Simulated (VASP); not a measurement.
# Cr (Im-3m) in VASP: further runs

Cr is run at these levels: r2SCAN; tasks: single point, relaxation of cell and atoms.

Program: VASP 6.6.1. These are calculated values, not measurements. Logs are shortened: lines on timing, memory, paths and dates and some standing lists are left out, and cuts for length are marked.

**1. The cell of the first run**

The structure is cubic, space group Im-3m (No. 229). Conventional cell: a = 2.830 Å, b = 2.830 Å, c = 2.830 Å, α = 90.00°, β = 90.00°, γ = 90.00°. Cr (site symmetry m-3m) has 14 Cr at 2.45 to 2.83 Å within 3.2 Å.

**2. Single point, r2SCAN**

File POSCAR:

```
Cr
1.0
   -1.4149597588      1.4149597588      1.4149597588
    1.4149597588     -1.4149597588      1.4149597588
    1.4149597588      1.4149597588     -1.4149597588
Cr
1
Direct
    0.0000000000      0.0000000000      0.0000000000
```

File INCAR.step1:

```
SYSTEM = Cr
PREC     = Accurate       ! precision mode
ENCUT    = 520            ! plane-wave cutoff, eV
ISMEAR   = -1             ! smearing method
SIGMA    = 0.1            ! smearing width, eV
LREAL    = .False.        ! projectors in reciprocal space
LASPH    = .True.         ! aspherical terms in the spheres
NELM     = 60             ! most SCF steps
NBANDS   = 12             ! bands
GGA      = PE             ! functional
ALGO     = Normal         ! electronic algorithm
EDIFF    = 1E-4           ! SCF threshold, eV
LWAVE    = .True.         ! write WAVECAR
LCHARG   = .False.        ! write CHGCAR
```

File INCAR.step2:

```
SYSTEM = Cr
PREC     = Accurate       ! precision mode
ENCUT    = 520            ! plane-wave cutoff, eV
EDIFF    = 1E-7           ! SCF threshold, eV
ISMEAR   = -1             ! smearing method
SIGMA    = 0.1            ! smearing width, eV
LREAL    = .False.        ! projectors in reciprocal space
LASPH    = .True.         ! aspherical terms in the spheres
NELM     = 60             ! most SCF steps
ALGO     = Normal         ! electronic algorithm
ISIF     = 2              ! what is computed and relaxed
LWAVE    = .False.        ! write WAVECAR
LCHARG   = .False.        ! write CHGCAR
METAGGA  = R2SCAN         ! meta-GGA
LMIXTAU  = .True.       
NBANDS   = 12             ! bands
ISTART   = 1
```

File KPOINTS:

```
regular mesh
0
Gamma
  15 15 15
  0 0 0
```

Potentials or basis: VASP PAW PBE potentials, release 64 (Cr_pv).

Run with:

```
$ cat potpaw_PBE.64/Cr_pv/POTCAR > POTCAR
$ cp INCAR.step1 INCAR
$ mpirun -np 1 vasp_std > vasp.out
$ cp INCAR.step2 INCAR
$ mpirun -np 1 vasp_std > vasp.out
```

OUTCAR:

```text
SYSTEM = Cr
   PREC = Accurate
   ENCUT = 520
   EDIFF = 1E-7
   ISMEAR = -1
   LREAL = .False.
   LASPH = .True.
   NELM = 60
   ISIF = 2
   METAGGA = R2SCAN
   ISTART = 1

 ion  position               nearest neighbor table
   1  0.000  0.000  0.000-

  LATTYP: Found a body centered cubic cell.
 ALAT       =     2.8299195176

  Lattice vectors:

 A1 = (  -1.4149597588,   1.4149597588,   1.4149597588)
 A2 = (   1.4149597588,  -1.4149597588,   1.4149597588)
 A3 = (   1.4149597588,   1.4149597588,  -1.4149597588)

Analysis of symmetry for initial positions (statically):
=====================================================================
 Subroutine PRICEL returns:
 Original cell was already a primitive cell.

 Routine SETGRP: Setting up the symmetry group for a
 body centered cubic supercell.

 Subroutine GETGRP returns: Found 48 space group operations
 (whereof 48 operations were pure point group operations)
 out of a pool of 48 trial point group operations.

The static configuration has the point symmetry O_h .

Analysis of symmetry for dynamics (positions and initial velocities):
=====================================================================
 Subroutine PRICEL returns:
 Original cell was already a primitive cell.

 Routine SETGRP: Setting up the symmetry group for a
 body centered cubic supercell.

 Subroutine GETGRP returns: Found 48 space group operations
 (whereof 48 operations were pure point group operations)
 out of a pool of 48 trial point group operations.

The dynamic configuration has the point symmetry O_h .

 Subroutine INISYM returns: Found 48 space group operations
 (whereof 48 operations are pure point group operations),
 and found     1 'primitive' translations

----------------------------------------------------------------------------------------

                                     Primitive cell

  volume of cell :      11.3316

  direct lattice vectors                    reciprocal lattice vectors
    -1.414959759  1.414959759  1.414959759     0.000000000  0.353366940  0.353366940
     1.414959759 -1.414959759  1.414959759     0.353366940  0.000000000  0.353366940
     1.414959759  1.414959759 -1.414959759     0.353366940  0.353366940  0.000000000

  length of vectors
     2.450782193  2.450782193  2.450782193     0.499736319  0.499736319  0.499736319

  position of ions in fractional coordinates (direct lattice)
     0.000000000  0.000000000  0.000000000

  ion indices of the primitive-cell ions
   primitive index   ion index
                 1           1

----------------------------------------------------------------------------------------

 KPOINTS: regular mesh

Automatic generation of k-mesh.
 Grid dimensions read from file:
 generate k-points for:   15   15   15

 Generating k-lattice:

  Cartesian coordinates                     Fractional coordinates (reciprocal lattice)
     0.000000000  0.023557796  0.023557796     0.066666667  0.000000000  0.000000000
     0.023557796  0.000000000  0.023557796     0.000000000  0.066666667  0.000000000
     0.023557796  0.023557796  0.000000000     0.000000000  0.000000000  0.066666667

  Length of vectors
     0.033315755  0.033315755  0.033315755

  Shift w.r.t. Gamma in fractional coordinates (k-lattice)
     0.000000000  0.000000000  0.000000000

 Subroutine IBZKPT returns following result:
 ===========================================

 Found    120 irreducible k-points:

 Following reciprocal coordinates:
            Coordinates               Weight
  0.000000  0.000000  0.000000      1.000000
  0.066667  0.000000  0.000000     12.000000
  0.133333  0.000000  0.000000     12.000000
  0.200000  0.000000  0.000000     12.000000
  0.266667  0.000000  0.000000     12.000000
  0.333333  0.000000  0.000000     12.000000
[... 16 lines left out ...]
  0.333333  0.200000  0.000000     48.000000
  0.400000  0.200000  0.000000     24.000000
 [... further k-points ...]
   k-points           NKPTS =    120   k-points in BZ     NKDIM =    120   number of bands    NBANDS=     12
   number of dos      NEDOS =    301   number of ions     NIONS =      1
   total plane-waves  NPLWV =   5832
   dimension x,y,z NGX =    18 NGY =   18 NGZ =   18
   dimension x,y,z NGXF=    36 NGYF=   36 NGZF=   36
   ions per type =               1
   NGX,Y,Z   is equivalent  to a cutoff of  12.21, 12.21, 12.21 a.u.
   NGXF,Y,Z  is equivalent  to a cutoff of  24.42, 24.42, 24.42 a.u.
 SYSTEM =  Cr
   PREC   = accura    normal or accurate (medium, high low for compatibility)
   ISTART =      1    job   : 0-new  1-cont  2-samecut
   ICHARG =      0    charge: 1-file 2-atom 10-const
   ISPIN  =      1    spin polarized calculation?
   LNONCOLLINEAR =      F non collinear calculations
   LSORBIT =      F    spin-orbit coupling
   LASPH  =      T    aspherical Exc in radial PAW
   ENCUT  =  520.0 eV  38.22 Ry    6.18 a.u.   4.56  4.56  4.56*2*pi/ulx,y,z
   NELM   =     60;   NELMIN=  2; NELMDL=  0     # of ELM steps
   EDIFF  = 0.1E-06   stopping-criterion for ELM
   LREAL  =      F    real-space projection
   EDIFFG = 0.1E-05   stopping-criterion for IOM
   NSW    =      0    number of steps for IOM
   IBRION =     -1    ionic relax: 0-MD 1-quasi-New 2-CG
   NFREE  =      0    steps in history (QN), initial steepest desc. (CG)
   ISIF   =      2    stress and relaxation
   ISYM   =      2    0-nonsym 1-usesym 2-fastsym
   POTIM  = 0.5000    time-step for ionic-motion
   TEBEG  =    0.0;   TEEND  =   0.0 temperature during run
   PSTRESS=    0.0 pullay stress
   NELECT =      12.0000    total number of electrons
   NUPDOWN=      -1.0000    fix difference up-down
   EMIN   =  10.00;   EMAX   =-10.00  energy-range for DOS
   EFERMI =   0.00;   METHOD = LEGACY
   ISMEAR =    -1;   SIGMA  =   0.10  broadening in eV -4-tet -1-fermi 0-gaus
   EFERMI_NEDOS =   21; number of points for ismear=-14 and -15
   IALGO  =     38    algorithm
   IMIX   =      4    mixing-type and parameters
     AMIX     =   0.40;   BMIX     =  1.00
     AMIX_MAG =   1.60;   BMIX_MAG =  1.00
  volume/ion in A,a.u.               =      11.33        76.47
  Fermi-wavevector in a.u.,A,eV,Ry     =   1.668673  3.153334 37.884995  2.784469
  Thomas-Fermi vector in A             =   2.754479
   LORBIT       =      0    0 simple, 1 ext, 2 COOP (PROOUT), +10 PAW based schemes
   METAGGA = R2SCAN    functional components
   LHFCALC =     F    Hartree Fock is set to
   AEXX    =    0.0000 exact exchange contribution
   IVDW    =     0    specifies the selected vdW correction
   LEPSILON=     F    determine dielectric tensor
   LRPA    =     F    only Hartree local field effects (RPA)
 non-spin polarized calculation
  energy-cutoff  :      520.00
  volume of cell :       11.33
 maximum number of plane-waves:       321
   NGX =  9   NGY =  9   NGZ =  9

 number of electron      12.0000006 magnetization

 Free energy of the ion-electron system (eV)
  ---------------------------------------------------
  ext. energy  EPLUGINS =         0.00000000
  ---------------------------------------------------
  free energy    TOTEN  =       -14.81347188 eV

  energy without entropy =      -14.78880606  energy(sigma->0) =      -14.80113897

 E-fermi :  11.1739     XC(G=0): -15.1113

 val. band max:       11.1515208635   @ k =  -0.2000   0.2000   0.1333
 cond. band min:      11.1788305947   @ k =   0.0667   0.0667   0.0667
 fundamental gap:      0.0273097313
 Fermi energy:        11.1738955105

 k-point     1 :       0.0000    0.0000    0.0000
  band No.  band energies     occupation
      1     -33.1102      2.00000
      2     -33.1102      2.00000
      3     -33.1102      2.00000
      4       2.7030      2.00000
      5      10.2087      1.99987
      6      10.2088      1.99987
      7      10.2088      1.99987
      8      12.6339      0.00000
      9      12.6339      0.00000
     10      14.4152      0.00000
     11      34.4422      0.00000
     12      34.4422      0.00000

 k-point     2 :       0.0667    0.0000    0.0000
  band No.  band energies     occupation
      1     -33.1564      2.00000
      2     -33.1241      2.00000
      3     -33.1105      2.00000
      4       2.9105      2.00000
      5      10.1270      1.99994
      6      10.1936      1.99989
      7      10.3488      1.99948
      8      12.5412      0.00000
      9      12.6390      0.00000
     10      14.4147      0.00000
     11      33.9695      0.00000
     12      34.3845      0.00000

 k-point     3 :       0.1333    0.0000    0.0000
  band No.  band energies     occupation
      1     -33.2858      2.00000
      2     -33.1634      2.00000
      3     -33.1113      2.00000
      4       3.5069      2.00000
      5       9.9013      1.99999
      6      10.1207      1.99995
      7      10.7555      1.96998
      8      12.3442      0.00002
      9      12.6581      0.00000
     10      14.4135      0.00000
     11      32.6476      0.00000
     12      34.0140      0.00000

 k-point     4 :       0.2000    0.0000    0.0000
  band No.  band energies     occupation
      1     -33.4735      2.00000
      2     -33.2210      2.00000
      3     -33.1126      2.00000
      4       4.4034      2.00000
      5       9.5826      2.00000
      6       9.9639      1.99999
      7      11.3875      0.21136
      8      12.2165      0.00006
      9      12.6995      0.00000
     10      14.4112      0.00000
     11      30.6442      0.00000
     12      33.0802      0.00000

 k-point     5 :       0.2667    0.0000    0.0000
  band No.  band energies     occupation
      1     -33.6849      2.00000
      2     -33.2866      2.00000
      3     -33.1142      2.00000
      4       5.4012      2.00000
      5       9.2346      2.00000
      6       9.8698      2.00000
      7      12.1708      0.00009
      8      12.2452      0.00004
      9      12.7676      0.00000
     10      14.4071      0.00000
     11      28.2108      0.00000
     12      31.8069      0.00000
[... 228 lines left out ...]
      1     -33.8456      2.00000
      2     -33.3804      2.00000
      3     -33.1890      2.00000
      4       6.7495      2.00000
      5       8.9451      2.00000
      6       9.2996      2.00000
      7      12.0888      0.00021
      8      12.9949      0.00000
      9      13.8750      0.00000
     10      14.4441      0.00000
     11      27.0062      0.00000
     12      27.9582      0.00000

 k-point    22 :       0.2667    0.2000   -0.0000
  band No.  band energies     occupation
      1     -33.9335      2.00000
      2     -33.4721      2.00000
      3     -33.2025      2.00000
      4       7.2902      2.00000
      5       8.7306      2.00000
      6       9.4465      2.00000
      7      12.2452      0.00004
      8      13.0702      0.00000
      9      14.3386      0.00000
     10      15.2039      0.00000
     11      24.8354      0.00000
     12      26.7297      0.00000

 k-point    23 :       0.3333    0.2000    0.0000
  band No.  band energies     occupation
      1     -33.9847      2.00000
      2     -33.5447      2.00000
      3     -33.2090      2.00000
      4       7.3938      2.00000
      5       8.6593      2.00000
      6       9.7849      2.00000
      7      12.4218      0.00001
      8      13.1271      0.00000
      9      14.3461      0.00000
     10      16.4609      0.00000
     11      22.6839      0.00000
     12      26.0851      0.00000

 k-point    24 :       0.4000    0.2000    0.0000
  band No.  band energies     occupation
      1     -34.0010      2.00000
      2     -33.5723      2.00000
      3     -33.2110      2.00000
      4       7.3791      2.00000
      5       8.6429      2.00000
      6       9.9539      1.99999
      7      12.4918      0.00000
      8      13.1653      0.00000
      9      14.3414      0.00000
     10      17.1715      0.00000
     11      21.6426      0.00000
     12      25.8607      0.00000

 [... further k-points ...]

------------------------ aborting loop because EDIFF is reached ----------------------------------------

  FORCE on cell =-STRESS in cart. coord.  units (eV):
  Direction    XX          YY          ZZ          XY          YZ          ZX
  --------------------------------------------------------------------------------------
  -------------------------------------------------------------------------------------
  Total        0.0455241      0.0455241      0.0455241      0.0000000      0.0000000      0.0000000
  in kB        6.4366439      6.4366439      6.4366439      0.0000000      0.0000000      0.0000000
  external PRESSURE =       6.4366439 kB  Pullay stress =       0.0000000 kB

 VOLUME and BASIS-vectors are now :
 -----------------------------------------------------------------------------
  energy-cutoff  :      520.00
  volume of cell :       11.33
      direct lattice vectors                 reciprocal lattice vectors
    -1.414959759  1.414959759  1.414959759     0.000000000  0.353366940  0.353366940
     1.414959759 -1.414959759  1.414959759     0.353366940  0.000000000  0.353366940
     1.414959759  1.414959759 -1.414959759     0.353366940  0.353366940  0.000000000

 POSITION                                       TOTAL-FORCE (eV/Angst)
 -----------------------------------------------------------------------------------
      0.00000      0.00000      0.00000        -0.000000      0.000000     -0.000000
 -----------------------------------------------------------------------------------
    total drift:                                0.000000      0.000000      0.000000

  FREE ENERGIE OF THE ION-ELECTRON SYSTEM (eV)
  ---------------------------------------------------
  free  energy   TOTEN  =       -14.8134718776 eV

  energy  without entropy=      -14.7888060610  energy(sigma->0) =      -14.80113897
```

It took 37 s on 1 thread of Intel Xeon Platinum 8488C (Sapphire Rapids), shared host; peak memory 0.13 GiB.

What came out:

- Free energy: -14.8135 eV
- Pressure: 0.6 GPa
- Band gap on the k mesh: zero (bands 6 and 7 overlap by 3.41 eV)

Levels at points of the mesh, in eV from the Fermi level:
```tsv
k point	band 3	band 4	band 5	band 6	band 7	band 8	band 9	band 10
(0.00, 0.00, 0.00)	-44.28	-8.47	-0.97	-0.97	-0.97	1.46	1.46	3.24
```

Caveat: the PAW data sets were made with another functional, which shifts forces and pressure a little; the run has no spin polarisation. Spin polarisation is off, so any magnetic state and its effect on volume and gap are missing.

**3. Relaxation of cell and atoms, r2SCAN**

This run uses another cell than the first one, of 11.99 Å³/atom.

File POSCAR:

```
Cr
1.0
   -1.4419500000      1.4419500000      1.4419500000
    1.4419500000     -1.4419500000      1.4419500000
    1.4419500000      1.4419500000     -1.4419500000
Cr
1
Direct
    0.0000000000      0.0000000000      0.0000000000
```

File INCAR.step1:

```
SYSTEM = Cr
PREC = Accurate ; ENCUT = 600
ISMEAR = -1 ; SIGMA = 0.1
LREAL = .FALSE. ; LASPH = .TRUE.
NELM = 80 ; GGA = PE
ALGO = Normal ; EDIFF = 1E-4
LWAVE = .TRUE. ; LCHARG = .FALSE.
```

File INCAR.step2:

```
SYSTEM = Cr
PREC = Accurate ; ENCUT = 600
EDIFF = 1E-7 ; ISMEAR = -1
SIGMA = 0.1 ; LREAL = .FALSE.
LASPH = .TRUE. ; NELM = 80
ALGO = Normal ; ISIF = 3
LWAVE = .FALSE. ; LCHARG = .FALSE.
METAGGA = R2SCAN ; LMIXTAU = .TRUE.
IBRION = 2 ; NSW = 80
EDIFFG = -0.01 ; ISTART = 1
```

File KPOINTS:

```
Automatic mesh
0
G
  15 15 15
  0 0 0
```

Potentials or basis: VASP PAW PBE potentials, release 64 (Cr_pv).

Run with:

```
$ cat potpaw_PBE.64/Cr_pv/POTCAR > POTCAR
$ cp INCAR.step1 INCAR
$ mpirun -np 1 vasp_std > vasp.out
$ cp INCAR.step2 INCAR
$ mpirun -np 1 vasp_std > vasp.out
```

Run time: 3.2 min. Hardware: 1 thread of Intel Xeon Platinum 8488C (Sapphire Rapids), shared host; peak memory 0.15 GiB.

Results (log left out):

| Item | Value |
| --- | --- |
| Free energy | -14.8146 eV |
| Relaxed volume | 11.35 Å³/atom |
| Relaxed cell | a = 2.452 Å, b = 2.452 Å, c = 2.452 Å, α = 109.47°, β = 109.47°, γ = 109.47° |
| Space group after relaxing (to 0.1 Å) | Im-3m (No. 229) |
| Energy gained by relaxing | 28.6 meV/atom |
| Ionic steps | 4 |
| Pressure after relaxing | -0.1 GPa |
| Band gap on the k mesh | zero (bands 6 and 7 overlap by 3.40 eV) |

The path:
```
step  energy change (eV)  largest force (eV/Å)  pressure (GPa)  volume (Å³)
   1              0.0000                0.0000          -13.56        11.99
   2              0.0669                0.0000           32.14        10.32
   3             -0.0285                0.0000           -0.42        11.37
   4             -0.0286                0.0000           -0.05        11.35
```

Final structure:
```xyz
1
Lattice="-1.4158 1.4158 1.4158 1.4158 -1.4158 1.4158 1.4158 1.4158 -1.4158" Properties=species:S:1:pos:R:3 pbc="T T T"
Cr    0.0000    0.0000    2.8316
```

Levels at points of the mesh, in eV from the Fermi level:
| k point | band 2 | band 3 | band 4 | band 5 | band 6 | band 7 | band 8 | band 9 | band 10 |
| --- | --- | --- | --- | --- | --- | --- | --- | --- | --- |
| (0.00, 0.00, 0.00) | -44.29 | -44.29 | -8.46 | -0.96 | -0.96 | -0.96 | 1.46 | 1.46 | 3.24 |

Caveat: the PAW data sets were made with another functional, which shifts forces and pressure a little; the run has no spin polarisation. Spin polarisation is off, so any magnetic state and its effect on volume and gap are missing.

The gap in the log of VASP goes by the Fermi energy; the results here count the filled bands.